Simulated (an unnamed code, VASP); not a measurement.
**Two plane-wave programs on BeS5**

The input INCAR:

```
ALGO = Normal
EDIFF = 1E-7
EDIFFG = -0.04
ENCUT = 600
GGA = PE
IBRION = 2
ISIF = 3
ISMEAR = 0
LASPH = T
LCHARG = F
LREAL = F
LWAVE = F
NELM = 100
NSW = 90
PREC = Accurate
SIGMA = 0.1
```

File KPOINTS:

```
k-points
0
Gamma
  4 4 4
```

POSCAR

```
BeS5
1.0
    0.0000000000      4.0918116900      4.0918116900
    4.0918116900      0.0000000000      4.0918116900
    4.0918116900      4.0918116900      0.0000000000
Be S
1 5
Direct
    0.0000000000      0.0000000000      0.0000000000
    0.2500000000      0.2500000000      0.2500000000
    0.1295901500      0.6234699500      0.6234699500
    0.6234699500      0.6234699500      0.6234699500
    0.6234699500      0.6234699500      0.1295901500
    0.6234699500      0.1295901500      0.6234699500
```

Input for the unnamed code:

```yaml
crystal:
  lattice:
    - [0.0, 4.09181169, 4.09181169]
    - [4.09181169, 0.0, 4.09181169]
    - [4.09181169, 4.09181169, 0.0]
  atoms:
    - { symbol: Be, position: [0.0, 0.0, 0.0] }
    - { symbol: S, position: [0.25, 0.25, 0.25] }
    - { symbol: S, position: [0.12959015, 0.62346995, 0.62346995] }
    - { symbol: S, position: [0.62346995, 0.62346995, 0.62346995] }
    - { symbol: S, position: [0.62346995, 0.62346995, 0.12959015] }
    - { symbol: S, position: [0.62346995, 0.12959015, 0.62346995] }
basis:
  ecutwfc: 420
kpoints:
  mp_grid: { grid: [4, 4, 4] }
hamiltonian:
  xc: pbe
scf:
  occupations: { method: gaussian, width: 0.1 }
  lower_state_search: "off"
output:
  forces: true
  stress: true
  eigenvalues: true
relax:
  adjacent_minimum: "off"
  f_tol: 0.04
  max_steps: 70
  cell: { stress_tol: 0.4 }
```

Change from the starting cell: species swapped into the ZrNi5 type (F-43m, No. 216).

Alike in both runs: task relaxation of cell and atoms; functional PBE; k mesh 4 × 4 × 4; occupations gaussian, width 0.1 eV; no spin polarisation.

|  | VASP | unnamed code |
| --- | --- | --- |
| version | VASP 6.6.1 | unnamed code |
| potentials or method | VASP PAW PBE potentials, release 64 (Be, S), cutoff 600 eV | scalar-relativistic, plane waves, PAW |
| valence electrons in the cell | 32 | 32 |

|  | VASP | unnamed code | unnamed code less VASP |
| --- | --- | --- | --- |
| gap on the k mesh at the Fermi level, each at its own relaxed structure (eV) | none | none | - |
| relaxed volume (Å³/atom) | 17.62 | 16.78 | -0.840 |
| relaxed cell length with the largest relative difference (Å) | 5.308 | 5.222 | -0.0857 |

A gap of «none» marks a metal or a gap that the smearing closes.

Noted on VASP's run: the volume moved by over 15 %.

Cost of the runs:

|  | unnamed code | VASP |
| --- | --- | --- |
| wall time | 8.5 s | not given |
| run on | 1 thread | 1 core |
| processor | Intel Xeon Platinum 8259CL (Skylake/Cascade Lake) | Intel Xeon Platinum 8259CL (Skylake/Cascade Lake) |
| launch command | `dft run input.yaml --threads 1 --pin off --max-ram 2560MiB --backend cpu --events-out ev --progress --plain --runs-dir out` | `mpirun -np 1 vasp_std > vasp.out` |

Each run was timed once on a host shared with other jobs, which can slow it. The unnamed code's time covers its whole relaxation, of 4 steps. The unnamed code was a development build. These times show the scale of the cost.
